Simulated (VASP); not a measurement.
# La (P6_3/mmc) in VASP: single point with PBE

Aim: the single point of La with PBE.

Program: VASP 6.6.1. These are calculated values, not measurements. Logs are shortened: lines on timing, memory, paths and dates and some standing lists are left out, and cuts for length are marked.

## 1. The cell of the first run

The structure is hexagonal, space group P6_3/mmc (No. 194). The conventional cell has a = 3.750 Å, b = 3.750 Å, c = 6.070 Å, α = 90.00°, β = 90.00°, γ = 120.00°. Within 4.9 Å of La (site symmetry -6m2) lie 12 La at 3.73 to 3.75 Å.

## 2. Single point, PBE, non-collinear spin, zero start, spin-orbit coupling

The input, INCAR:

```
SYSTEM = La
PREC = Accurate
ENCUT = 520
EDIFF = 1E-6
ISMEAR = -1
SIGMA = 0.05
LREAL = .False.
LASPH = .True.
NELM = 150
ALGO = Normal
ISIF = 2
LWAVE = .False.
LCHARG = .False.
MAGMOM = 0 0 0 0 0 0
LORBIT = 11
LSORBIT = .True.
GGA_COMPAT = .False.
LORBMOM = .True.
LMAXMIX = 6
GGA = PE
NBANDS = 34
```

The input, KPOINTS:

```
Automatic mesh
0
Gamma
  11 11 6
  0 0 0
```

The input, POSCAR:

```
La
1.0
    3.7500020507      0.0000000000      0.0000000000
   -1.8750010253      3.2475970401      0.0000000000
    0.0000000000      0.0000000000      6.0700000000
La
2
Direct
    0.3333333333      0.6666666667      0.2500000000
    0.6666666667      0.3333333333      0.7500000000
```

Potentials or basis: VASP PAW PBE potentials, release 64 (La).

Started as:

```sh
$ cat potpaw_PBE.64/La/POTCAR > POTCAR
$ mpirun -np 1 vasp_ncl > vasp.out
```

OUTCAR:

```text
SYSTEM = La
   PREC = Accurate
   ENCUT = 520
   EDIFF = 1E-6
   ISMEAR = -1
   LREAL = .False.
   LASPH = .True.
   NELM = 150
   ISIF = 2
   LORBIT = 11
   LSORBIT = .True.
   GGA = PE

 ion  position               nearest neighbor table
   1  0.333  0.667  0.250-
   2  0.667  0.333  0.750-

  LATTYP: Found a hexagonal cell.
 ALAT       =     3.7500020507
 C/A-ratio  =     1.6186657815

  Lattice vectors:

 A1 = (   3.7500020507,   0.0000000000,   0.0000000000)
 A2 = (  -1.8750010253,   3.2475970401,   0.0000000000)
 A3 = (   0.0000000000,   0.0000000000,   6.0700000000)

Analysis of symmetry for initial positions (statically):
=====================================================================
 Subroutine PRICEL returns:
 Original cell was already a primitive cell.

 Routine SETGRP: Setting up the symmetry group for a
 hexagonal supercell.

 Subroutine GETGRP returns: Found 24 space group operations
 (whereof 12 operations were pure point group operations)
 out of a pool of 24 trial point group operations.

The static configuration has the point symmetry D_3d.
 The point group associated with its full space group is D_6h.

Analysis of symmetry for dynamics (positions and initial velocities):
=====================================================================
 Subroutine PRICEL returns:
 Original cell was already a primitive cell.

 Routine SETGRP: Setting up the symmetry group for a
 hexagonal supercell.

 Subroutine GETGRP returns: Found 24 space group operations
 (whereof 12 operations were pure point group operations)
 out of a pool of 24 trial point group operations.

The dynamic configuration has the point symmetry D_3d.
 The point group associated with its full space group is D_6h.

Analysis of structural, dynamic, and magnetic symmetry:
=====================================================================
 Subroutine PRICEL returns:
 Original cell was already a primitive cell.

 Routine SETGRP: Setting up the symmetry group for a
 hexagonal supercell.

 Subroutine GETGRP returns: Found 24 space group operations
 (whereof 12 operations were pure point group operations)
 out of a pool of 24 trial point group operations.

The overall configuration has the point symmetry D_3d.
 The point group associated with its full space group is D_6h.

 Subroutine INISYM returns: Found 24 space group operations
 (whereof 12 operations are pure point group operations),
 and found     1 'primitive' translations

----------------------------------------------------------------------------------------

                                     Primitive cell

  volume of cell :      73.9235

  direct lattice vectors                    reciprocal lattice vectors
     3.750002051  0.000000000  0.000000000     0.266666521  0.153959988  0.000000000
    -1.875001025  3.247597040  0.000000000     0.000000000  0.307919975  0.000000000
     0.000000000  0.000000000  6.070000000     0.000000000  0.000000000  0.164744646

  length of vectors
     3.750002051  3.750002051  6.070000000     0.307919975  0.307919975  0.164744646

  position of ions in fractional coordinates (direct lattice)
     0.333333333  0.666666667  0.250000000
     0.666666667  0.333333333  0.750000000

  ion indices of the primitive-cell ions
   primitive index   ion index
                 1           1
                 2           2

----------------------------------------------------------------------------------------

 KPOINTS: Automatic mesh

Automatic generation of k-mesh.
 Grid dimensions read from file:
 generate k-points for:   11   11    6
[... 102 lines left out ...]

 number of electron      21.9999997 magnetization       0.0000000      0.0000000      0.0000000

 number of electron      21.9999997 magnetization      -0.0000000     -0.0000000     -0.0000000

 number of electron      21.9999997 magnetization       0.0000000     -0.0000000     -0.0000000

 Free energy of the ion-electron system (eV)
  ---------------------------------------------------
  ext. energy  EPLUGINS =         0.00000000
  ---------------------------------------------------
  free energy    TOTEN  =       -10.32069194 eV

  energy without entropy =      -10.28745392  energy(sigma->0) =      -10.30407293

 E-fermi :   7.8992     XC(G=0):  -9.5819

 val. band max:        7.8926885564   @ k =   0.1818   0.0909   0.0000
 cond. band min:       7.8993435804   @ k =   0.2727   0.2727   0.1667
 fundamental gap:      0.0066550240
 Fermi energy:         7.8992050671

 k-point     1 :       0.0000    0.0000    0.0000
  band No.  band energies     occupation
      1     -24.9479      1.00000
      2     -24.9479      1.00000
      3     -24.7416      1.00000
      4     -24.7416      1.00000
      5     -10.2660      1.00000
      6     -10.2660      1.00000
[... 877 lines left out ...]
     33       9.6689      0.00000
     34       9.7011      0.00000

 [... further k-points ...]
[... 5 lines left out ...]
  --------------------------------------------------------------------------------------
  -------------------------------------------------------------------------------------
  Total        0.2162354      0.2162354      0.1323526      0.0000000     -0.0000000     -0.0000000
  in kB        4.6865697      4.6865697      2.8685388      0.0000000     -0.0000000     -0.0000000
  external PRESSURE =       4.0805594 kB  Pullay stress =       0.0000000 kB

 VOLUME and BASIS-vectors are now :
 -----------------------------------------------------------------------------
  energy-cutoff  :      520.00
  volume of cell :       73.92
      direct lattice vectors                 reciprocal lattice vectors
     3.750002051  0.000000000  0.000000000     0.266666521  0.153959988  0.000000000
    -1.875001025  3.247597040  0.000000000     0.000000000  0.307919975  0.000000000
     0.000000000  0.000000000  6.070000000     0.000000000  0.000000000  0.164744646

 POSITION                                       TOTAL-FORCE (eV/Angst)
 -----------------------------------------------------------------------------------
     -0.00000      2.16506      1.51750        -0.000000      0.000000      0.000000
      1.87500      1.08253      4.55250         0.000000     -0.000000      0.000000
 -----------------------------------------------------------------------------------
    total drift:                               -0.000000      0.000000     -0.000000

  FREE ENERGIE OF THE ION-ELECTRON SYSTEM (eV)
  ---------------------------------------------------
  free  energy   TOTEN  =       -10.3206919368 eV

  energy  without entropy=      -10.2874539233  energy(sigma->0) =      -10.30407293

 orbital moment (x)

 # of ion     p       d       f       tot
 ------------------------------------------------
  1        -0.000  -0.000  -0.000  -0.000
  2         0.000   0.000   0.000   0.000
 ------------------------------------------------
           -0.000   0.000  -0.000   0.000

 orbital moment (y)

 # of ion     p       d       f       tot
 ------------------------------------------------
  1         0.000  -0.000  -0.000  -0.000
  2        -0.000   0.000  -0.000   0.000
 ------------------------------------------------
           -0.000   0.000  -0.000   0.000

 orbital moment (z)

 # of ion     p       d       f       tot
 ------------------------------------------------
  1         0.000   0.000   0.000   0.000
  2         0.000   0.000   0.000   0.000
 ------------------------------------------------
            0.000   0.000   0.000   0.000

 Spin-Orbit-Coupling matrix elements

 Ion:    1  E_soc:     -0.5992315
 l=   1
     0.0000000    -0.0987208    -0.0988339
    -0.0987208     0.0000000    -0.0987208
    -0.0988339    -0.0987208     0.0000000
 l=   2
     0.0000000    -0.0001982     0.0000000    -0.0001982    -0.0007376
    -0.0001982     0.0000000    -0.0005825    -0.0002265    -0.0001982
     0.0000000    -0.0005825     0.0000000    -0.0005825     0.0000000
    -0.0001982    -0.0002265    -0.0005825     0.0000000    -0.0001982
    -0.0007376    -0.0001982     0.0000000    -0.0001982     0.0000000
 l=   3
     0.0000000    -0.0000245     0.0000000     0.0000000     0.0000000    -0.0000245    -0.0000806
    -0.0000245     0.0000000    -0.0000221     0.0000000    -0.0000221    -0.0000535    -0.0000101
     0.0000000    -0.0000221     0.0000000    -0.0000612    -0.0000043    -0.0000221     0.0000000
     0.0000000     0.0000000    -0.0000612     0.0000000    -0.0000612     0.0000000     0.0000000
     0.0000000    -0.0000221    -0.0000043    -0.0000612     0.0000000    -0.0000221     0.0000000
    -0.0000245    -0.0000535    -0.0000221     0.0000000    -0.0000221     0.0000000    -0.0000101
    -0.0000806    -0.0000101     0.0000000     0.0000000     0.0000000    -0.0000101     0.0000000

 Ion:    2  E_soc:     -0.5992315
 l=   1
     0.0000000    -0.0987208    -0.0988339
    -0.0987208     0.0000000    -0.0987208
    -0.0988339    -0.0987208     0.0000000
 l=   2
     0.0000000    -0.0001982     0.0000000    -0.0001982    -0.0007376
    -0.0001982     0.0000000    -0.0005825    -0.0002265    -0.0001982
     0.0000000    -0.0005825     0.0000000    -0.0005825     0.0000000
    -0.0001982    -0.0002265    -0.0005825     0.0000000    -0.0001982
    -0.0007376    -0.0001982     0.0000000    -0.0001982     0.0000000
 l=   3
     0.0000000    -0.0000245     0.0000000     0.0000000     0.0000000    -0.0000245    -0.0000806
    -0.0000245     0.0000000    -0.0000221     0.0000000    -0.0000221    -0.0000535    -0.0000101
     0.0000000    -0.0000221     0.0000000    -0.0000612    -0.0000043    -0.0000221     0.0000000
     0.0000000     0.0000000    -0.0000612     0.0000000    -0.0000612     0.0000000     0.0000000
     0.0000000    -0.0000221    -0.0000043    -0.0000612     0.0000000    -0.0000221     0.0000000
    -0.0000245    -0.0000535    -0.0000221     0.0000000    -0.0000221     0.0000000    -0.0000101
    -0.0000806    -0.0000101     0.0000000     0.0000000     0.0000000    -0.0000101     0.0000000

 total charge

# of ion       s       p       d       f       tot
--------------------------------------------------
    1        2.068   5.556   0.888   0.085   8.597
    2        2.068   5.556   0.888   0.085   8.597
--------------------------------------------------
tot          4.136  11.112   1.775   0.170  17.193

 magnetization (x)

# of ion       s       p       d       f       tot
--------------------------------------------------
    1       -0.000  -0.000   0.000   0.000   0.000
    2        0.000  -0.000   0.000   0.000   0.000
--------------------------------------------------
tot         -0.000  -0.000   0.000   0.000   0.000

 magnetization (y)

# of ion       s       p       d       f       tot
--------------------------------------------------
    1        0.000   0.000   0.000   0.000   0.000
    2        0.000   0.000   0.000   0.000   0.000
--------------------------------------------------
tot          0.000   0.000   0.000   0.000   0.000

 magnetization (z)

# of ion       s       p       d       f       tot
--------------------------------------------------
    1        0.000   0.000   0.000   0.000   0.000
    2        0.000   0.000   0.000   0.000   0.000
--------------------------------------------------
tot          0.000   0.000   0.000   0.000   0.000
```

It took 21 min on 1 thread of Intel Xeon 8259CL, shared host; peak memory 0.49 GiB.

What came out:

```yaml
Free_energy: -10.3207 eV
Pressure: 0.4 GPa
Net_moment: 0.00 μB per cell
Valence_electrons_inside_the_program's_atomic_spheres: La 8.60
```

Moments on the atoms (μB; x, y, z):
```
La  0.00 0.00 0.00
La  0.00 0.00 0.00
```
